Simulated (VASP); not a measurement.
Crystal: CoO.

```
Co O
1.0
     1.42815    2.47363    0.00000
    -4.28445    2.47363    0.00000
     0.00000    0.00000    2.78761
Co O
2 2
Direct
  0.00000 0.00000 0.00000
  0.50000 0.50000 0.00000
  0.50000 0.83333 0.50000
  0.00000 0.33333 0.50000
```

Base run:

* Program: VASP 6.6.1
* Functional: PBE
* Potentials or basis: VASP PAW PBE potentials, release 64 (Co_sv, O)
* Cutoff: 700 eV
* k mesh: 7 × 4 × 7
* Occupations: gaussian, width 0.05 eV
* Spin: collinear spin, antiferromagnetic start
* Starting moments: [2.0, -2.0, 0.0, 0.0] μB

Its results: band gap on the k mesh zero (filled and empty bands overlap); pressure -9.1 GPa; net moment 0.00 μB per cell; site moments Co +2.32, -2.32; O +0.13, -0.13 μB; largest force 0.044 eV/Å.

Problem. The run is repeated on the same cell with these changes: hubbard terms from none to Co d U = 4.0 eV. What comes out?

Solution. Band gap on the k mesh 1.30 eV; pressure 0.8 GPa; net moment 0.00 μB per cell; site moments Co +2.62, -2.62; O +0.08, -0.08 μB; largest force 0.206 eV/Å.

The U term pushes filled and empty states of the shell apart.

Caveats: the stress differs along the axes, from -15 to -6 GPa (at least some runs); semilocal functionals often make such compounds metallic where correlation or magnetic order opens a gap, which also shifts bond lengths (at least some runs); the stress differs along the axes, from -10 to 7 GPa (at least some runs).

A k mesh can miss the band edges.

Wall-clock times with 4 atoms in the input: PBE single point, 2.2 min on one MPI rank of Intel Xeon Platinum 8559C (Emerald Rapids); PBE+U single point, 7.1 min on one MPI rank of AMD EPYC 7R43 (Zen 3). Launch command: `mpirun -np 1 vasp_std > vasp.out`. The times give a sense of scale, and aren't a controlled comparison. The hosts were shared, so the times are rough.
